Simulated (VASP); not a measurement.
Runs of VASP 6.6.1 on AcAs. The structure is that of space group P-6m2 (No. 187), or close to it. The cells are those of the table. 

| task | cell | k mesh | cutoff (eV) | gap on the mesh (eV) | pressure (GPa) |
| --- | --- | --- | --- | --- | --- |
| single point | a = 4.366, b = 4.366, c = 4.261 Å, angles 90.0, 90.0, 120.0°, 2 atoms | 6 × 6 × 4 | 520 | 0.16 | (a) |
| single point | a = 4.325, b = 4.325, c = 3.962 Å, angles 90.0, 90.0, 120.0°, 2 atoms | 8 × 8 × 8 | 520 | 0.08 | 0.1 |
| single point | a = 4.356, b = 4.356, c = 3.983 Å, angles 90.0, 90.0, 120.0°, 2 atoms | 8 × 8 × 8 | 520 | 0.08 | -1.0 |
| single point | a = 4.340, b = 4.340, c = 3.976 Å, angles 90.0, 90.0, 120.0°, 2 atoms | 8 × 8 × 8 | 520 | 0.08 | -0.5 |
| relaxation of shape and atoms at fixed volume | relaxed from a = 4.340, b = 4.340, c = 3.976 Å, angles 90.0, 90.0, 120.0°, 2 atoms | 8 × 8 × 8 | 600 | 0.08 | -0.5 |

Alike in all rows: level PBEsol; potentials or basis VASP PAW PBE potentials, release 64 (Ac, As); no spin polarisation; smearing gaussian 0.05 eV.

Question: Estimate the missing entries.

Answer: (a) -4.9.

Caveats: the PAW data sets were made with another functional, which shifts forces and pressure a little; spin-orbit coupling is left out, which moves the levels of the heavy elements; the stress differs along the axes, from -10 to -2 GPa (at least some runs).

A k mesh can miss the band edges, and the runs leave out spin-orbit coupling on Ac, As.

Wall-clock times with 2 atoms in the input: PBEsol single point (4 runs), 9.5 to 28 s each; PBEsol cell relaxation, 24 s. They ran on one MPI rank of Intel Xeon 6975P-C (Granite Rapids). Launch command: `mpirun -np 1 vasp_std > vasp.out`. Each time covers all that its run computed. The hosts were shared with other jobs.
